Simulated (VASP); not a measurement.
# FeSi (P2_13) in VASP: relaxation of the atoms with PBE

Aim: the relaxation of the atoms of FeSi with PBE.

All numbers are computed with VASP 6.6.1; they aren't measurements. Logs are shortened: lines on timing, memory, paths and dates and some standing lists are left out, and cuts for length are marked.

## 1. The cell of the first run

It takes space group P2_13 (No. 198, cubic). Conventional cell: a = 4.357 Å, b = 4.357 Å, c = 4.357 Å, α = 90.00°, β = 90.00°, γ = 90.00°. Within 3.0 Å of Fe (site symmetry 3) lie 7 Si at 2.23 to 2.44 Å and 6 Fe at 2.67 Å. Si (site symmetry 3) has 7 Fe at 2.23 to 2.44 Å and 6 Si at 2.70 Å within 3.0 Å.

## 2. Relaxation of the atoms, PBE (10.34 Å³/atom)

Contents of INCAR:

```
SYSTEM = FeSi
PREC = Accurate
ENCUT = 520
EDIFF = 1E-7
ISMEAR = 0
SIGMA = 0.01
LREAL = .False.
LASPH = .True.
NELM = 100
ALGO = Normal
ISIF = 2
LWAVE = .False.
LCHARG = .False.
GGA = PE
IBRION = 2
NSW = 50
EDIFFG = -0.01
```

Contents of KPOINTS:

```
regular mesh
0
Gamma
  8 8 8
  0 0 0
```

Contents of POSCAR:

```
FeSi
1.0
    4.3569590619      0.0000000000      0.0000000000
    0.0000000000      4.3569590619      0.0000000000
    0.0000000000      0.0000000000      4.3569590619
Fe Si
4 4
Direct
    0.1373433321      0.1373433321      0.1373433321
    0.3626566679      0.8626566679      0.6373433321
    0.6373433321      0.3626566679      0.8626566679
    0.8626566679      0.6373433321      0.3626566679
    0.8413344480      0.8413344480      0.8413344480
    0.6586655520      0.1586655520      0.3413344480
    0.3413344480      0.6586655520      0.1586655520
    0.1586655520      0.3413344480      0.6586655520
```

Potentials or basis: VASP PAW PBE potentials, release 64 (Fe, Si).

On the command line:

```console
cat potpaw_PBE.64/Fe/POTCAR potpaw_PBE.64/Si/POTCAR > POTCAR
mpirun -np 1 vasp_std > vasp.out
```

OUTCAR:

```text
SYSTEM = FeSi
   PREC = Accurate
   ENCUT = 520
   EDIFF = 1E-7
   ISMEAR = 0
   LREAL = .False.
   LASPH = .True.
   NELM = 100
   ISIF = 2
   GGA = PE
   IBRION = 2
   NSW = 50
   EDIFFG = -0.01

 ion  position               nearest neighbor table
   1  0.137  0.137  0.137-   5 2.23   6 2.27   7 2.27   8 2.27   7 2.44   8 2.44   6 2.44   3 2.67
                             4 2.67   2 2.67   2 2.67   4 2.67   3 2.67
   2  0.363  0.863  0.637-   6 2.23   5 2.27   8 2.27   7 2.27   7 2.44   8 2.44   5 2.44   1 2.67
                             1 2.67   3 2.67   3 2.67   4 2.67   4 2.67
   3  0.637  0.363  0.863-   7 2.23   5 2.27   8 2.27   6 2.27   8 2.44   6 2.44   5 2.44   1 2.67
                             4 2.67   2 2.67   2 2.67   4 2.67   1 2.67
   4  0.863  0.637  0.363-   8 2.23   7 2.27   6 2.27   5 2.27   6 2.44   5 2.44   7 2.44   1 2.67
                             3 2.67   2 2.67   1 2.67   2 2.67   3 2.67
   5  0.841  0.841  0.841-   1 2.23   2 2.27   3 2.27   4 2.27   3 2.44   4 2.44   2 2.44   6 2.70
                             7 2.70   8 2.70   6 2.70   8 2.70   7 2.70
   6  0.659  0.159  0.341-   2 2.23   1 2.27   4 2.27   3 2.27   3 2.44   4 2.44   1 2.44   8 2.70
                             5 2.70   5 2.70   7 2.70   7 2.70   8 2.70
   7  0.341  0.659  0.159-   3 2.23   1 2.27   4 2.27   2 2.27   4 2.44   2 2.44   1 2.44   8 2.70
                             5 2.70   8 2.70   6 2.70   6 2.70   5 2.70
   8  0.159  0.341  0.659-   4 2.23   3 2.27   2 2.27   1 2.27   2 2.44   1 2.44   3 2.44   7 2.70
                             5 2.70   7 2.70   5 2.70   6 2.70   6 2.70

  LATTYP: Found a simple cubic cell.
 ALAT       =     4.3569590619

  Lattice vectors:

 A1 = (   4.3569590619,   0.0000000000,   0.0000000000)
 A2 = (   0.0000000000,   4.3569590619,   0.0000000000)
 A3 = (   0.0000000000,   0.0000000000,   4.3569590619)

Analysis of symmetry for initial positions (statically):
=====================================================================
 Subroutine PRICEL returns:
 Original cell was already a primitive cell.

 Routine SETGRP: Setting up the symmetry group for a
 simple cubic supercell.

 Subroutine GETGRP returns: Found 12 space group operations
 (whereof  3 operations were pure point group operations)
 out of a pool of 48 trial point group operations.

The static configuration has the point symmetry C_3 .
 The point group associated with its full space group is T   .

Analysis of symmetry for dynamics (positions and initial velocities):
=====================================================================
 Subroutine PRICEL returns:
 Original cell was already a primitive cell.

 Routine SETGRP: Setting up the symmetry group for a
 simple cubic supercell.

[... 130 lines left out ...]
   EMIN   =  10.00;   EMAX   =-10.00  energy-range for DOS
   EFERMI =   0.00;   METHOD = LEGACY
   ISMEAR =     0;   SIGMA  =   0.01  broadening in eV -4-tet -1-fermi 0-gaus
   EFERMI_NEDOS =   21; number of points for ismear=-14 and -15
   IALGO  =     38    algorithm
   IMIX   =      4    mixing-type and parameters
     AMIX     =   0.40;   BMIX     =  1.00
     AMIX_MAG =   1.60;   BMIX_MAG =  1.00
  volume/ion in A,a.u.               =      10.34        69.77
  Fermi-wavevector in a.u.,A,eV,Ry     =   1.365542  2.580500 25.370855  1.864705
  Thomas-Fermi vector in A             =   2.491761
   LORBIT       =      0    0 simple, 1 ext, 2 COOP (PROOUT), +10 PAW based schemes
   GGA     = PE    functional components
   LHFCALC =     F    Hartree Fock is set to
   AEXX    =    0.0000 exact exchange contribution
   IVDW    =     0    specifies the selected vdW correction
   LEPSILON=     F    determine dielectric tensor
   LRPA    =     F    only Hartree local field effects (RPA)
 conjugate gradient relaxation of ions
 non-spin polarized calculation
 Gauss-broadening in eV      SIGMA  =   0.01
  energy-cutoff  :      520.00
  volume of cell :       82.71
 maximum number of plane-waves:      2272
   NGX = 17   NGY = 17   NGZ = 17

--------------------------------------- Ionic step        1  -------------------------------------------

 number of electron      47.9999989 magnetization

 Free energy of the ion-electron system (eV)
  ---------------------------------------------------
  ext. energy  EPLUGINS =         0.00000000
  ---------------------------------------------------
  free energy    TOTEN  =       -58.53003603 eV

  energy without entropy =      -58.53003603  energy(sigma->0) =      -58.53003603

------------------------ aborting loop because EDIFF is reached ----------------------------------------

  FORCE on cell =-STRESS in cart. coord.  units (eV):
  Direction    XX          YY          ZZ          XY          YZ          ZX
  --------------------------------------------------------------------------------------
  -------------------------------------------------------------------------------------
  Total        8.4017167      8.4017167      8.4017167     -0.0000000     -0.0000000     -0.0000000
  in kB      162.7526914    162.7526914    162.7526914     -0.0000000     -0.0000000     -0.0000000
  external PRESSURE =     162.7526914 kB  Pullay stress =       0.0000000 kB
[... 71 lines left out ...]
--------------------------------------- Ionic step        3  -------------------------------------------

 number of electron      47.9999960 magnetization

 Free energy of the ion-electron system (eV)
  ---------------------------------------------------
  ext. energy  EPLUGINS =         0.00000000
  ---------------------------------------------------
  free energy    TOTEN  =       -58.53436604 eV

  energy without entropy =      -58.53436604  energy(sigma->0) =      -58.53436604

 E-fermi :  10.5970     XC(G=0): -13.1127

 val. band max:       10.5540402710   @ k =  -0.1250   0.3750   0.0000
 cond. band min:      10.7087685700   @ k =   0.3750   0.1250   0.1250
 fundamental gap:      0.1547282990
 Fermi energy:        10.5969640668

 k-point     1 :       0.0000    0.0000    0.0000
  band No.  band energies     occupation
      1      -3.1984      2.00000
      2       2.3662      2.00000
      3       2.3662      2.00000
      4       2.3662      2.00000
      5       5.2315      2.00000
      6       5.2315      2.00000
[... 757 lines left out ...]
     28      12.9166      0.00000
     29      13.2282      0.00000

 [... further k-points ...]

------------------------ aborting loop because EDIFF is reached ----------------------------------------

  FORCE on cell =-STRESS in cart. coord.  units (eV):
  Direction    XX          YY          ZZ          XY          YZ          ZX
  --------------------------------------------------------------------------------------
  -------------------------------------------------------------------------------------
  Total        8.1707351      8.1707351      8.1707351      0.0000000      0.0000000      0.0000000
  in kB      158.2782633    158.2782633    158.2782633      0.0000000      0.0000000      0.0000000
  external PRESSURE =     158.2782633 kB  Pullay stress =       0.0000000 kB
[... 23 lines left out ...]
  FREE ENERGIE OF THE ION-ELECTRON SYSTEM (eV)
  ---------------------------------------------------
  free  energy   TOTEN  =       -58.5343660389 eV

  energy  without entropy=      -58.5343660389  energy(sigma->0) =      -58.53436604

 reached required accuracy - stopping structural energy minimisation
```

CONTCAR:

```text
FeSi
   1.00000000000000
     4.3569590618999996    0.0000000000000000    0.0000000000000000
     0.0000000000000000    4.3569590618999996    0.0000000000000000
     0.0000000000000000    0.0000000000000000    4.3569590618999996
  Fe              Si
     4     4
Direct
     0.1388851108323004    0.1388851108323004    0.1388851108323004
     0.3611148891676996    0.8611148891676995    0.6388851108323005
     0.6388851108323005    0.3611148891676996    0.8611148891676995
     0.8611148891676995    0.6388851108323005    0.3611148891676996
     0.8418836462119995    0.8418836462119995    0.8418836462119995
     0.6581163537880005    0.1581163537880004    0.3418836462119996
     0.3418836462119996    0.6581163537880005    0.1581163537880004
     0.1581163537880004    0.3418836462119996    0.6581163537880005

  0.00000000E+00  0.00000000E+00  0.00000000E+00
  0.00000000E+00  0.00000000E+00  0.00000000E+00
  0.00000000E+00  0.00000000E+00  0.00000000E+00
  0.00000000E+00  0.00000000E+00  0.00000000E+00
  0.00000000E+00  0.00000000E+00  0.00000000E+00
  0.00000000E+00  0.00000000E+00  0.00000000E+00
  0.00000000E+00  0.00000000E+00  0.00000000E+00
  0.00000000E+00  0.00000000E+00  0.00000000E+00
```

Run time: 2.2 min. Hardware: 1 thread of Intel Xeon (Emerald Rapids), shared host; peak memory 0.24 GiB.

What came out:

* Free energy: -58.5344 eV
* Energy gained by relaxing: 0.5 meV/atom
* Ionic steps: 3
* Pressure after relaxing: 15.8 GPa
* Band gap on the k mesh: 0.15 eV (least direct gap 0.17 eV)

The path:
| step | energy change (eV) | largest force (eV/Å) | pressure (GPa) |
| --- | --- | --- | --- |
| 1 | 0.0000 | 0.1673 | 16.28 |
| 2 | -0.0039 | 0.0499 | 15.98 |
| 3 | -0.0043 | 0.0019 | 15.83 |

Final structure:
```xyz
8
Lattice="4.3570 0.0000 0.0000 0.0000 4.3570 0.0000 0.0000 0.0000 4.3570" Properties=species:S:1:pos:R:3 pbc="T T T"
Fe    0.6051    0.6051    0.6051
Fe    1.5734    3.7518    2.7836
Fe    2.7836    1.5734    3.7518
Fe    3.7518    2.7836    1.5734
Si    3.6681    3.6681    3.6681
Si    2.8674    0.6889    1.4896
Si    1.4896    2.8674    0.6889
Si    0.6889    1.4896    2.8674
```

A k mesh can miss the band edges. Spin polarisation is off, so any magnetic state and its effect on volume and gap are missing.
